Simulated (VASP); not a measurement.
Write the native input for VASP 6.6.1 that does the following.

```yaml
Task: single point
Functional: PBEsol
Potentials_or_basis: VASP PAW PBE potentials, release 64 (Tl_d, Sn_d)
Cutoff: 400 eV
k_mesh: 5 × 4 × 1
Occupations: fermi-dirac, width 0.1 eV
Spin: no spin polarisation
Dipole_correction: yes
Further_INCAR_settings: ALGO = Normal; EDIFF = 1e-06; NBANDS = 35; NELMDL = -8
```

The structure of TlSn lies in POSCAR:

```
TlSn
1.0
    3.6147300000      0.0000000000      0.0000000000
    0.0000000000      4.3750000000      0.0000000000
    0.0000000000      0.0000000000     13.4220950000
Tl Sn
2 2
Direct
    0.0000000000      0.0000000000      0.2980160698
    0.0000000000      0.0000000000      0.5673279767
    0.5000000000      0.5000000000      0.4326720233
    0.5000000000      0.5000000000      0.7019839302
```

These files were run (other wordings do the same):

INCAR

```
SYSTEM = TlSn
PREC     = Accurate       ! precision mode
ENCUT    = 400            ! plane-wave cutoff, eV
EDIFF    = 1E-6           ! SCF threshold, eV
ISMEAR   = -1             ! smearing method
SIGMA    = 0.1            ! smearing width, eV
LREAL    = .False.        ! projectors in reciprocal space
LASPH    = .True.         ! aspherical terms in the spheres
NELM     = 120            ! most SCF steps
ALGO     = Normal         ! electronic algorithm
ISIF     = 2              ! what is computed and relaxed
LWAVE    = .False.        ! write WAVECAR
LCHARG   = .False.        ! write CHGCAR
LDIPOL   = .True.       
IDIPOL   = 3            
DIPOL    = 0.5 0.5 0.500
GGA      = PS             ! functional
NBANDS   = 35             ! bands
GGA_COMPAT= .False.      
NELMDL   = -8
```

KPOINTS

```
Automatic mesh
0
Gamma
  5 4 1
  0 0 0
```

Potentials or basis: VASP PAW PBE potentials, release 64 (Tl_d, Sn_d).

Run with:

```sh
$ cat potpaw_PBE.64/Tl_d/POTCAR potpaw_PBE.64/Sn_d/POTCAR > POTCAR
$ mpirun -np 1 vasp_std > vasp.out
```

Results of the run:

```json
{"Largest force": "0.884 eV/Å", "Band gap on the k mesh": "zero (bands 27 and 28 overlap by 1.51 eV)"}
```

Caveat: the PAW data sets were made with another functional, which shifts forces and pressure a little; spin-orbit coupling is left out, which moves the levels of the heavy elements.

It took 100 s on 1 thread of Intel Xeon 8481C (shared host), peak memory 0.25 GiB.
